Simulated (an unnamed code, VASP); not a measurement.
## Two plane-wave programs on EuS

```
CELL_PARAMETERS angstrom
0.00000 2.95613 2.95613
2.95613 0.00000 2.95613
2.95613 2.95613 0.00000
ATOMIC_POSITIONS crystal
Eu 0.00000 0.00000 0.00000
S 0.50000 0.50000 0.50000
```

Alike in both runs: task single point; functional r2SCAN; k mesh 10 × 10 × 10; occupations gaussian, width 0.05 eV; collinear spin.

|  | VASP | unnamed code |
| --- | --- | --- |
| version | VASP 6.6.1 | unnamed code |
| potentials or method | VASP PAW PBE potentials, release 64 (Eu, S) | scalar-relativistic, plane waves, PAW |
| plane-wave cutoff (eV) | 800 | 500 |
| valence electrons in the cell | 23 | 23 |

|  | VASP | unnamed code | unnamed code less VASP |
| --- | --- | --- | --- |
| gap on the k mesh at the Fermi level (eV) | none | none | - |
| pressure (GPa) | -1.4 | -1.0 | +0.41 |
| net moment per atom (μB) | 3.50 | 3.50 | +0.001 |
| size of the moment on the site where the two differ most (μB) | 6.53 | 6.80 | +0.274 |

VASP's potentials were made for PBE, not for r2SCAN. Site moments also hang on the region over which each program counts them. A gap of «none» marks a metal or a gap that the smearing closes. The unnamed code's warnings: given moment on shells, stability check not made.

Spin-orbit coupling is off throughout.

Time and hardware:

|  | VASP | unnamed code |
| --- | --- | --- |
| wall time | not given | 17 s |
| run on | 1 core | 2 threads |
| processor | virtual AMD Turin | Intel Xeon at 2.7 GHz |
| launch command | `mpirun -np 1 vasp_std > vasp.out` | `dft run input.yaml --threads 2 --pin off --max-ram 5120MiB --backend cpu --events-out ev --progress --plain --runs-dir out` |

Each time is that of a single run on a shared host, so it is rough. A run may also have computed things that aren't shown. The unnamed code was a development build.
